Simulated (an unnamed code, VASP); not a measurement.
**One calculation of Si3P4, two programs**

```
Si P
1.0
    -4.04816    4.04816    4.04816
     4.04816   -4.04816    4.04816
     4.04816    4.04816   -4.04816
Si P
6 8
Direct
  0.25000 0.12500 0.87500
  0.87500 0.25000 0.12500
  0.75000 0.37500 0.62500
  0.62500 0.75000 0.37500
  0.12500 0.87500 0.25000
  0.37500 0.62500 0.75000
  0.49130 0.49130 0.49130
  0.50870 0.50000 0.00000
  0.50000 0.00000 0.00870
  0.00000 0.50870 0.50000
  0.00870 0.50000 0.00000
  0.99130 0.99130 0.99130
  0.00000 0.00870 0.50000
  0.50000 0.00000 0.50870
```

Alike in both runs: task relaxation of cell and atoms; functional PBE; k mesh 8 × 8 × 8; occupations gaussian, width 0.1 eV; no spin polarisation.

|  | VASP | unnamed code |
| --- | --- | --- |
| version | VASP 6.6.1 | unnamed code |
| potentials or method | VASP PAW PBE potentials, release 64 (Si, P) | scalar-relativistic, plane waves, PAW |
| plane-wave cutoff (eV) | 500 | 420 |
| valence electrons in the cell | 64 | 64 |

```tsv
	VASP	unnamed code	unnamed code less VASP
gap on the k mesh at the Fermi level, each at its own relaxed structure (eV)	none	none	-
relaxed volume (Å³/atom)	18.83	18.87	+0.036
relaxed length of the cell vector where the two differ most in proportion (Å)	6.997	7.001	+0.0044
```

A gap of «none» marks a metal or a gap that the smearing closes.

Cost of the runs:

- unnamed code: 110 s of wall time on 1 thread of an Arm Neoverse V2, started by `dft run input.yaml --threads 1 --pin off --max-ram 2560MiB --backend cpu --events-out ev --progress --plain --runs-dir out`.

Each run was timed once on a host shared with other jobs, which can slow it. The unnamed code's time covers its whole relaxation, of 3 steps. The unnamed code was a development build. These times show the scale of the cost.
